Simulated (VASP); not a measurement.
# SnO in VASP: single point with PBE+D3(BJ)

Aim: the single point of SnO with PBE+D3(BJ).

Program: VASP 6.6.1. These are calculated values, not measurements. Logs are shortened: lines on timing, memory, paths and dates and some standing lists are left out, and cuts for length are marked.

### Step 1. The cell of the first run

The cell holds a slab with vacuum, 8 atoms: a = 3.820 Å, b = 3.820 Å, c = 22.226 Å, α = 90.00°, β = 90.00°, γ = 90.00°.

### Step 2. Single point, PBE+D3(BJ) (layers slid over each other, then relaxed in part)

Input file INCAR:

```
ALGO = Normal
DIPOL = 0.5 0.5 0.407
EDIFF = 1E-6
ENCUT = 520
GGA = PE
GGA_COMPAT = F
IDIPOL = 3
ISIF = 2
ISMEAR = 0
IVDW = 12
LASPH = T
LCHARG = F
LDIPOL = T
LREAL = F
LWAVE = F
NBANDS = 50
NELM = 120
NELMDL = -8
PREC = Accurate
SIGMA = 0.05
```

Input file KPOINTS:

```
k-points
0
Gamma
  7 7 1
```

Input file POSCAR:

```
SnO
1.0
    3.8201708766      0.0000000000      0.0000000000
    0.0000000000      3.8201708766      0.0000000000
    0.0000000000      0.0000000000     22.2260720666
Sn O
4 4
Direct
    0.5000000000      0.0000000000      0.2024649244
    0.0000000000      0.5000000000      0.3087283040
    0.0000000000      0.6666666667      0.5047654733
   -0.5000000000      1.1666666667      0.6110266232
    0.0000000000      0.0000000000      0.2555974903
    0.5000000000      0.5000000000      0.2555982844
   -0.5000000000      0.6666666667      0.5578977656
    0.0000000000      1.1666666667      0.5578985558
```

Potentials or basis: VASP PAW PBE potentials, release 64 (Sn_d, O).

On the command line:

```sh
$ cat potpaw_PBE.64/Sn_d/POTCAR potpaw_PBE.64/O/POTCAR > POTCAR
$ mpirun -np 1 vasp_std > vasp.out
```

OUTCAR:

```text
EDIFF = 1E-6
   ENCUT = 520
   GGA = PE
   ISIF = 2
   ISMEAR = 0
   IVDW = 12
   LASPH = T
   LREAL = F
   NELM = 120
   NELMDL = -8
   PREC = Accurate
 IVDW          = 12

 ion  position               nearest neighbor table
   1  0.500  0.000  0.202-   5 2.25   5 2.25   6 2.25   6 2.25   2 3.59   2 3.59   2 3.59   2 3.59

   2  0.000  0.500  0.309-   6 2.25   6 2.25   5 2.25   5 2.25   1 3.59   1 3.59   1 3.59   1 3.59

   3  0.000  0.667  0.505-   7 2.25   7 2.25   8 2.25   8 2.25   4 3.59   4 3.59   4 3.59   4 3.59

   4  0.500  0.167  0.611-   8 2.25   8 2.25   7 2.25   7 2.25   3 3.59   3 3.59   3 3.59   3 3.59

   5  0.000  0.000  0.256-   2 2.25   2 2.25   1 2.25   1 2.25
   6  0.500  0.500  0.256-   2 2.25   2 2.25   1 2.25   1 2.25
   7  0.500  0.667  0.558-   4 2.25   4 2.25   3 2.25   3 2.25
   8  0.000  0.167  0.558-   4 2.25   4 2.25   3 2.25   3 2.25

  LATTYP: Found a simple tetragonal cell.
 ALAT       =     3.8201708766
 C/A-ratio  =     5.8180832179

  Lattice vectors:

 A1 = (   3.8201708766,   0.0000000000,   0.0000000000)
 A2 = (   0.0000000000,   3.8201708766,   0.0000000000)
 A3 = (   0.0000000000,   0.0000000000,  22.2260720666)

Analysis of symmetry for initial positions (statically):
=====================================================================
 Subroutine PRICEL returns:
 Original cell was already a primitive cell.

 Routine SETGRP: Setting up the symmetry group for a
 simple tetragonal supercell.

 Subroutine GETGRP returns: Found  4 space group operations
 (whereof  2 operations were pure point group operations)
 out of a pool of 16 trial point group operations.

The static configuration has the point symmetry C_1h.
 The point group associated with its full space group is C_2h.

Analysis of symmetry for dynamics (positions and initial velocities):
=====================================================================
 Subroutine PRICEL returns:
 Original cell was already a primitive cell.

 Routine SETGRP: Setting up the symmetry group for a
 simple tetragonal supercell.

 Subroutine GETGRP returns: Found  4 space group operations
 (whereof  2 operations were pure point group operations)
 out of a pool of 16 trial point group operations.

The dynamic configuration has the point symmetry C_1h.
 The point group associated with its full space group is C_2h.

 Subroutine INISYM returns: Found  4 space group operations
 (whereof  2 operations are pure point group operations),
 and found     1 'primitive' translations

----------------------------------------------------------------------------------------

[... 111 lines left out ...]
   EFERMI_NEDOS =   21; number of points for ismear=-14 and -15
   IALGO  =     38    algorithm
   IMIX   =      4    mixing-type and parameters
     AMIX     =   0.40;   BMIX     =  1.00
     AMIX_MAG =   1.60;   BMIX_MAG =  1.00
  volume/ion in A,a.u.               =      40.55       273.61
  Fermi-wavevector in a.u.,A,eV,Ry     =   1.026665  1.940115 14.341097  1.054041
  Thomas-Fermi vector in A             =   2.160570
   LORBIT       =      0    0 simple, 1 ext, 2 COOP (PROOUT), +10 PAW based schemes
   GGA     = PE    functional components
   LHFCALC =     F    Hartree Fock is set to
   AEXX    =    0.0000 exact exchange contribution
   IVDW    =    12    specifies the selected vdW correction
   LEPSILON=     F    determine dielectric tensor
   LRPA    =     F    only Hartree local field effects (RPA)
 non-spin polarized calculation
 Gauss-broadening in eV      SIGMA  =   0.05
  energy-cutoff  :      520.00
  volume of cell :      324.36
 maximum number of plane-waves:      8769
   NGX = 15   NGY = 15   NGZ = 83

 dipolmoment           0.000000      0.000000      0.000067 electrons x Angstroem

 number of electron      79.9999987 magnetization

 dipolmoment           0.000000      0.000000     -0.001395 electrons x Angstroem

 Free energy of the ion-electron system (eV)
  ---------------------------------------------------
  ext. energy  EPLUGINS =         0.00000000
  ---------------------------------------------------
  free energy    TOTEN  =       -45.14462755 eV

  energy without entropy =      -45.14462755  energy(sigma->0) =      -45.14462755

 E-fermi :   0.0525     XC(G=0):  -5.3304

 val. band max:       -0.2198652174   @ k =   0.1429   0.1429   0.0000
 cond. band min:       2.3169069250   @ k =   0.4286   0.0000   0.0000
 fundamental gap:      2.5367721424
 Fermi energy:         0.0525405357

 k-point     1 :       0.0000    0.0000    0.0000
  band No.  band energies     occupation
      1     -21.0514      2.00000
      2     -21.0416      2.00000
      3     -20.6895      2.00000
      4     -20.6798      2.00000
      5     -20.6523      2.00000
      6     -20.6522      2.00000
[... 837 lines left out ...]
     49       6.0443      0.00000
     50       6.0986      0.00000

------------------------ aborting loop because EDIFF is reached ----------------------------------------

 vacuum level on the upper side and lower side of the slab       (xc-potential included)        -0.174        -0.156

 Edisp (eV)   -1.22471

 E8    (eV) :    -0.5412

  FORCE on cell =-STRESS in cart. coord.  units (eV):
  Direction    XX          YY          ZZ          XY          YZ          ZX
  --------------------------------------------------------------------------------------
  -------------------------------------------------------------------------------------
  Total       0.23357     0.25071     0.29111     0.00000     0.16256     0.00000
  in kB       1.15374     1.23837     1.43792     0.00000     0.80296     0.00000
  external pressure =        1.28 kB  Pullay stress =        0.00 kB

 VOLUME and BASIS-vectors are now :
 -----------------------------------------------------------------------------
  energy-cutoff  :      520.00
  volume of cell :      324.36
      direct lattice vectors                 reciprocal lattice vectors
     3.820170877  0.000000000  0.000000000     0.261768395  0.000000000  0.000000000
     0.000000000  3.820170877  0.000000000     0.000000000  0.261768395  0.000000000
     0.000000000  0.000000000 22.226072067     0.000000000  0.000000000  0.044992205

 POSITION                                       TOTAL-FORCE (eV/Angst)
 -----------------------------------------------------------------------------------
      1.91009      0.00000      4.50000         0.000000     -0.003149     -0.096849
      0.00000      1.91009      6.86182         0.000000     -0.016801      0.096722
      0.00000      2.54678     11.21895         0.000000      0.016801     -0.096722
      1.91009      0.63670     13.58072         0.000000      0.003149      0.096849
      0.00000      0.00000      5.68093         0.000000     -0.015492      0.000675
      1.91009      1.91009      5.68095         0.000000      0.005761      0.000647
      1.91009      2.54678     12.39988         0.000000     -0.005761     -0.000647
      0.00000      0.63670     12.39989         0.000000      0.015492     -0.000675
 -----------------------------------------------------------------------------------
    total drift:                                0.000000      0.000046     -0.433410

  FREE ENERGIE OF THE ION-ELECTRON SYSTEM (eV)
  ---------------------------------------------------
  free  energy   TOTEN  =       -46.3693343637 eV

  energy  without entropy=      -46.3693343637  energy(sigma->0) =      -46.36933436

 vacuum level on the upper side and lower side of the slab         4.776         4.795
```

stdout:

```text
POSCAR found type information on POSCAR SnO
 POSCAR found :  2 types and       8 ions
 scaLAPACK will be used
 LDA part: xc-table for (Slater+PW92), standard interpolation
 POSCAR, INCAR and KPOINTS ok, starting setup
 FFT: planning ... GRIDC
 FFT: planning ... GRID_SOFT
 FFT: planning ... GRID
 WAVECAR not read
 entering main loop
```

Wall time 8.9 min (1 thread of Oxide Virtual Turin-like, shared host); peak memory 0.42 GiB.

What came out:

```yaml
Free_energy: -46.3693 eV
Largest_force: 0.098 eV/Å
Band_gap_on_the_k_mesh: 2.54 eV (least direct gap 2.58 eV)
Dispersion_energy_per_atom: -0.153 eV
```

Forces in eV/Å, atoms in the order of the input:
```
Sn   0.000 -0.003 -0.097
Sn   0.000 -0.017  0.097
Sn   0.000  0.017 -0.097
Sn   0.000  0.003  0.097
O    0.000 -0.015  0.001
O    0.000  0.006  0.001
O    0.000 -0.006 -0.001
O    0.000  0.015 -0.001
```

Caveat: the cell differs from its parent crystal (layers slid over each other, then relaxed in part); spin-orbit coupling is left out, which moves the levels of the heavy elements.
